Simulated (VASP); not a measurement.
# ZnSnO3 (R3c) in VASP: single point with PBE

Aim: the single point of ZnSnO3 with PBE.

Program: VASP 6.6.1. These are calculated values, not measurements. Logs are shortened: lines on timing, memory, paths and dates and some standing lists are left out, and cuts for length are marked.

### 1 The cell of the first run

It takes space group R3c (No. 161, trigonal). The conventional cell has a = 5.342 Å, b = 5.342 Å, c = 14.210 Å, α = 90.00°, β = 90.00°, γ = 120.00°. Zn (site symmetry 3) has 6 O at 2.02 to 2.36 Å within 2.7 Å. Within 2.7 Å of Sn (site symmetry 3) lie 6 O at 2.07 to 2.13 Å. O (site symmetry 1) has 2 Zn at 2.02 to 2.36 Å and 2 Sn at 2.07 to 2.13 Å within 2.7 Å.

### 2 Single point, PBE

INCAR reads:

```
SYSTEM = ZnSnO3
  PREC = Accurate
  ENCUT = 600
  EDIFF = 1E-6
  ISMEAR = 0
  SIGMA = 0.01
  LREAL = Auto
  LASPH = .TRUE.
  NELM = 120
  ALGO = Normal
  ISIF = 2
  LWAVE = .FALSE.
  LCHARG = .FALSE.
  GGA = PE
  NBANDS = 202
  GGA_COMPAT = .FALSE.
```

KPOINTS reads:

```
Automatic mesh
0
Gamma
  2 2 2
  0.5 0.5 0.5
```

POSCAR reads:

```
ZnSnO3
1.0
   -5.3422875471     -3.0843711534      4.7366376400
    5.3422875471     -3.0843711534      4.7366376400
    0.0000000000      6.1687423069      4.7366376400
Zn Sn O
8 8 24
Direct
    0.2833957694      0.2833957694      0.2833957694
    0.7833957694      0.7833957694      0.2833957694
    0.7833957694      0.2833957694      0.7833957694
    0.2833957694      0.7833957694      0.7833957694
    0.7833957694      0.7833957694      0.7833957694
    0.2833957694      0.2833957694      0.7833957694
    0.2833957694      0.7833957694      0.2833957694
    0.7833957694      0.2833957694      0.2833957694
    0.0018587157      0.0018587157      0.0018587157
    0.5018587157      0.5018587157      0.0018587157
    0.5018587157      0.0018587157      0.5018587157
    0.0018587157      0.5018587157      0.5018587157
    0.5018587157      0.5018587157      0.5018587157
    0.0018587157      0.0018587157      0.5018587157
    0.0018587157      0.5018587157      0.0018587157
    0.5018587157      0.0018587157      0.0018587157
    0.4100215259      0.7499832158      0.5533397733
    0.9100215259      0.2499832158      0.5533397733
    0.9100215259      0.7499832158      0.0533397733
    0.4100215259      0.2499832158      0.0533397733
    0.5533397733      0.4100215259      0.7499832158
    0.0533397733      0.9100215259      0.7499832158
    0.0533397733      0.4100215259      0.2499832158
    0.5533397733      0.9100215259      0.2499832158
    0.7499832158      0.5533397733      0.4100215259
    0.2499832158      0.0533397733      0.4100215259
    0.2499832158      0.5533397733      0.9100215259
    0.7499832158      0.0533397733      0.9100215259
    0.5533397733      0.2499832158      0.4100215259
    0.0533397733      0.7499832158      0.4100215259
    0.0533397733      0.2499832158      0.9100215259
    0.5533397733      0.7499832158      0.9100215259
    0.2499832158      0.4100215259      0.5533397733
    0.7499832158      0.9100215259      0.5533397733
    0.7499832158      0.4100215259      0.0533397733
    0.2499832158      0.9100215259      0.0533397733
    0.4100215259      0.5533397733      0.2499832158
    0.9100215259      0.0533397733      0.2499832158
    0.9100215259      0.5533397733      0.7499832158
    0.4100215259      0.0533397733      0.7499832158
```

Potentials or basis: VASP PAW PBE potentials, release 64 (Zn, Sn_d, O).

Launch:

```sh
cat potpaw_PBE.64/Zn/POTCAR potpaw_PBE.64/Sn_d/POTCAR potpaw_PBE.64/O/POTCAR > POTCAR
mpirun -np 1 vasp_std > vasp.out
```

OUTCAR:

```text
SYSTEM = ZnSnO3
   PREC = Accurate
   ENCUT = 600
   EDIFF = 1E-6
   ISMEAR = 0
   LREAL = Auto
   LASPH = .TRUE.
   NELM = 120
   ISIF = 2
   GGA = PE

 ion  position               nearest neighbor table
   1  0.283  0.283  0.283-  23 2.02  26 2.02  20 2.02  37 2.36  29 2.36  33 2.36  13 3.10  12 3.17
                            11 3.17  10 3.17
   2  0.783  0.783  0.283-  24 2.02  25 2.02  19 2.02  38 2.36  30 2.36  34 2.36  14 3.10  12 3.17
                            11 3.17   9 3.17
   3  0.783  0.283  0.783-  21 2.02  28 2.02  18 2.02  39 2.36  31 2.36  35 2.36  15 3.10  10 3.17
                             9 3.17  12 3.17
   4  0.283  0.783  0.783-  22 2.02  27 2.02  17 2.02  40 2.36  32 2.36  36 2.36  16 3.10  10 3.17
                             9 3.17  11 3.17
   5  0.783  0.783  0.783-  39 2.02  32 2.02  34 2.02  22 2.36  28 2.36  19 2.36   9 3.10  15 3.17
                            16 3.17  14 3.17
   6  0.283  0.283  0.783-  40 2.02  31 2.02  33 2.02  21 2.36  27 2.36  20 2.36  10 3.10  15 3.17
                            16 3.17  13 3.17
   7  0.283  0.783  0.283-  37 2.02  30 2.02  36 2.02  24 2.36  26 2.36  17 2.36  11 3.10  13 3.17
                            14 3.17  16 3.17
   8  0.783  0.283  0.283-  38 2.02  29 2.02  35 2.02  23 2.36  25 2.36  18 2.36  12 3.10  13 3.17
                            14 3.17  15 3.17
   9  0.002  0.002  0.002-  36 2.07  31 2.07  38 2.07  28 2.13  19 2.13  22 2.13   5 3.10   4 3.17
[... 46 lines left out ...]
 A1 = (  -5.3422875471,  -3.0843711534,   4.7366376400)
 A2 = (   5.3422875471,  -3.0843711534,   4.7366376400)
 A3 = (   0.0000000000,   6.1687423069,   4.7366376400)

Analysis of symmetry for initial positions (statically):
=====================================================================
 Subroutine PRICEL returns following result:

  LATTYP: Found a trigonal (rhomboedric) cell.
 ALAT       =     5.6523518596
 COS(alpha) =     0.5533512255

  Lattice vectors:

 A1 = (   0.0000000000,  -3.0843711534,   4.7366376400)
 A2 = (   2.6711437735,   1.5421855767,   4.7366376400)
 A3 = (  -2.6711437735,   1.5421855767,   4.7366376400)

   4 primitive cells build up your supercell.

 Routine SETGRP: Setting up the symmetry group for a
 trigonal (rhombohedral) supercell.

 Subroutine GETGRP returns: Found  6 space group operations
 (whereof  3 operations were pure point group operations)
 out of a pool of 12 trial point group operations.

The static configuration has the point symmetry C_3 .
 The point group associated with its full space group is C_3v.

Analysis of symmetry for dynamics (positions and initial velocities):
=====================================================================
 Subroutine PRICEL returns following result:

  LATTYP: Found a trigonal (rhomboedric) cell.
 ALAT       =     5.6523518596
 COS(alpha) =     0.5533512255
[... 129 lines left out ...]
     AMIX     =   0.40;   BMIX     =  1.00
     AMIX_MAG =   1.60;   BMIX_MAG =  1.00
  volume/ion in A,a.u.               =      11.71        79.00
  Fermi-wavevector in a.u.,A,eV,Ry     =   1.488506  2.812869 30.145754  2.215650
  Thomas-Fermi vector in A             =   2.601532
   LORBIT       =      0    0 simple, 1 ext, 2 COOP (PROOUT), +10 PAW based schemes
   GGA     = PE    functional components
   LHFCALC =     F    Hartree Fock is set to
   AEXX    =    0.0000 exact exchange contribution
   IVDW    =     0    specifies the selected vdW correction
   LEPSILON=     F    determine dielectric tensor
   LRPA    =     F    only Hartree local field effects (RPA)
 non-spin polarized calculation
 Gauss-broadening in eV      SIGMA  =   0.01
  energy-cutoff  :      600.00
  volume of cell :      468.29
 maximum number of plane-waves:     15638
 NGX is ok and might be reduce to    64
   NGX = 31   NGY = 31   NGZ = 31

 number of electron     352.0000032 magnetization

 Free energy of the ion-electron system (eV)
  ---------------------------------------------------
  ext. energy  EPLUGINS =         0.00000000
  ---------------------------------------------------
  free energy    TOTEN  =      -219.12482768 eV

  energy without entropy =     -219.12482768  energy(sigma->0) =     -219.12482768

 E-fermi :   4.0950     XC(G=0): -11.3279

 val. band max:        4.0476857817   @ k =   0.2500   0.2500   0.2500
 cond. band min:       6.5228728955   @ k =   0.2500   0.2500   0.2500
 fundamental gap:      2.4751871138
 Fermi energy:         4.0950232294

 k-point     1 :       0.2500    0.2500    0.2500
  band No.  band energies     occupation
      1     -16.4304      2.00000
      2     -16.4304      2.00000
      3     -16.4285      2.00000
      4     -16.4285      2.00000
      5     -16.4285      2.00000
      6     -16.3198      2.00000
[... 180 lines left out ...]
    187      10.0050      0.00000
    188      10.3065      0.00000

 k-point     2 :      -0.2500    0.2500    0.2500
  band No.  band energies     occupation
      1     -16.4340      2.00000
      2     -16.4330      2.00000
      3     -16.4283      2.00000
      4     -16.4283      2.00000
      5     -16.4247      2.00000
      6     -16.3211      2.00000
[... 180 lines left out ...]
    187      10.2975      0.00000
    188      10.6351      0.00000
 [bands above 188 left out]

------------------------ aborting loop because EDIFF is reached ----------------------------------------

  FORCE on cell =-STRESS in cart. coord.  units (eV):
  Direction    XX          YY          ZZ          XY          YZ          ZX
  --------------------------------------------------------------------------------------
  -------------------------------------------------------------------------------------
  Total        1.6792907      1.6792907      0.8541588     -0.0000000      0.0000000      0.0000000
  in kB        5.7454119      5.7454119      2.9223613     -0.0000000      0.0000000      0.0000000
  external PRESSURE =       4.8043951 kB  Pullay stress =       0.0000000 kB

 VOLUME and BASIS-vectors are now :
 -----------------------------------------------------------------------------
  energy-cutoff  :      600.00
  volume of cell :      468.29
      direct lattice vectors                 reciprocal lattice vectors
    -5.342287547 -3.084371153  4.736637640    -0.093592866 -0.054035866  0.070373408
     5.342287547 -3.084371153  4.736637640     0.093592866 -0.054035866  0.070373408
     0.000000000  6.168742307  4.736637640     0.000000000  0.108071732  0.070373408

 POSITION                                       TOTAL-FORCE (eV/Angst)
 -----------------------------------------------------------------------------------
      0.00000      0.00000      4.02703        -0.000000      0.000000      0.023302
      0.00000     -3.08437      8.76367        -0.000000      0.000000      0.023302
     -2.67114      1.54219      8.76367        -0.000000      0.000000      0.023302
      2.67114      1.54219      8.76367        -0.000000      0.000000      0.023302
      0.00000      0.00000     11.13199        -0.000000      0.000000      0.023302
      0.00000      3.08437      6.39535        -0.000000      0.000000      0.023302
[... 32 lines left out ...]
     -1.90550      0.11290     10.48381        -0.020699      0.004154     -0.008060
     -1.90550      3.19727      5.74717        -0.020699      0.004154     -0.008060
 -----------------------------------------------------------------------------------
    total drift:                                0.000000     -0.000005     -0.046120

  FREE ENERGIE OF THE ION-ELECTRON SYSTEM (eV)
  ---------------------------------------------------
  free  energy   TOTEN  =      -219.1248276764 eV

  energy  without entropy=     -219.1248276764  energy(sigma->0) =     -219.12482768
```

OSZICAR:

```text
N       E                     dE             d eps       ncg     rms          rms(c)
DAV:   1     0.722928651276E+04    0.72293E+04   -0.15414E+05   808   0.296E+03
DAV:   2     0.169854492362E+04   -0.55307E+04   -0.53124E+04   808   0.921E+02
DAV:   3     0.471264614552E+01   -0.16938E+04   -0.15839E+04   848   0.364E+02
[... 11 lines left out ...]
DAV:  15    -0.219124840964E+03   -0.28397E-05   -0.16675E-05   880   0.156E-02    0.299E-02
DAV:  16    -0.219124831918E+03    0.90453E-05   -0.12309E-05   896   0.239E-02    0.156E-02
DAV:  17    -0.219124829128E+03    0.27908E-05   -0.57755E-06   792   0.663E-03    0.867E-03
DAV:  18    -0.219124827874E+03    0.12535E-05   -0.24284E-06   504   0.535E-03    0.310E-03
DAV:  19    -0.219124827676E+03    0.19770E-06   -0.10957E-06   464   0.406E-03
   1 F= -.21912483E+03 E0= -.21912483E+03  d E =-.523091E-12
```

Run time: 12 min. Hardware: 1 thread of Intel Xeon Platinum 8375C at 2.90GHz (Ice Lake), shared host; peak memory 0.64 GiB.

What came out:

```
Free energy            : -219.1248 eV
Pressure               : 0.5 GPa
Largest force          : 0.023 eV/Å
Band gap on the k mesh : 2.48 eV
```

Forces in eV/Å, atoms in the order of the input:
```
Zn   0.000  0.000  0.023
Zn   0.000  0.000  0.023
Zn   0.000  0.000  0.023
Zn   0.000  0.000  0.023
Zn   0.000  0.000  0.023
Zn   0.000  0.000  0.023
Zn   0.000  0.000  0.023
Zn   0.000  0.000  0.023
Sn   0.000  0.000  0.001
Sn   0.000  0.000  0.001
Sn   0.000  0.000  0.001
Sn   0.000  0.000  0.001
Sn   0.000  0.000  0.001
Sn   0.000  0.000  0.001
Sn   0.000  0.000  0.001
Sn   0.000  0.000  0.001
O   -0.007 -0.020 -0.008
O   -0.007 -0.020 -0.008
O   -0.007 -0.020 -0.008
O   -0.007 -0.020 -0.008
O    0.021  0.004 -0.008
O    0.021  0.004 -0.008
O    0.021  0.004 -0.008
O    0.021  0.004 -0.008
O   -0.014  0.016 -0.008
O   -0.014  0.016 -0.008
O   -0.014  0.016 -0.008
O   -0.014  0.016 -0.008
O    0.014  0.016 -0.008
O    0.014  0.016 -0.008
O    0.014  0.016 -0.008
O    0.014  0.016 -0.008
O    0.007 -0.020 -0.008
O    0.007 -0.020 -0.008
O    0.007 -0.020 -0.008
O    0.007 -0.020 -0.008
O   -0.021  0.004 -0.008
O   -0.021  0.004 -0.008
O   -0.021  0.004 -0.008
O   -0.021  0.004 -0.008
```

Stress tensor (GPa, compression positive):
```
0.57 0.00 0.00
0.00 0.57 0.00
0.00 0.00 0.29
```

Caveat: spin-orbit coupling is left out, which moves the levels of the heavy elements. A k mesh can miss the band edges.
